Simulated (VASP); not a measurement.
Here is a VASP 6.6.1 calculation.

INCAR

```
SYSTEM = Hf4O3
ALGO = Normal
EDIFF = 1E-6
ENCUT = 600
GGA = PE
GGA_COMPAT = .FALSE.
ISIF = 2
ISMEAR = 0
LASPH = .TRUE.
LCHARG = .FALSE.
LREAL = .FALSE.
LWAVE = .FALSE.
NBANDS = 38
NELM = 120
PREC = Accurate
SIGMA = 0.1
```

The input KPOINTS:

```
k-points
0
G
  4 4 4
  0 0 0
```

The input POSCAR:

```
Hf4O3
1.0
    4.8783829635      0.0000000000      0.0000000000
    0.0000000000      4.8783829635      0.0000000000
    0.0000000000      0.0000000000      4.8783829635
Hf O
4 3
Direct
    0.7470463583      0.2529536417      0.2529536417
    0.2529536417      0.7470463583      0.2529536417
    0.2529536417      0.2529536417      0.7470463583
    0.7470463583      0.7470463583      0.7470463583
    0.0000000000      0.0000000000      0.5000000000
    0.5000000000      0.0000000000      0.0000000000
    0.0000000000      0.5000000000      0.0000000000
```

Potentials or basis: VASP PAW PBE potentials, release 64 (Hf_pv, O).

The run is started by

```console
$ cat potpaw_PBE.64/Hf_pv/POTCAR potpaw_PBE.64/O/POTCAR > POTCAR
$ mpirun -np 1 vasp_std > vasp.out
```

(1) Predict the band gap on the k mesh.

(2) Predict the pressure.

(3) Predict the largest force.

## Answers

(1) zero (bands 29 and 30 overlap by 1.65 eV).

(2) -2.2 GPa.

(3) 0.185 eV/Å.

Caveat: spin-orbit coupling is left out, which moves the levels of the heavy elements.

Cost: the PBE single point behind this (7 atoms in its input) took 75 s (wall time) on one MPI rank of Intel Xeon 8481C. The host was shared with other jobs, which can slow a run.
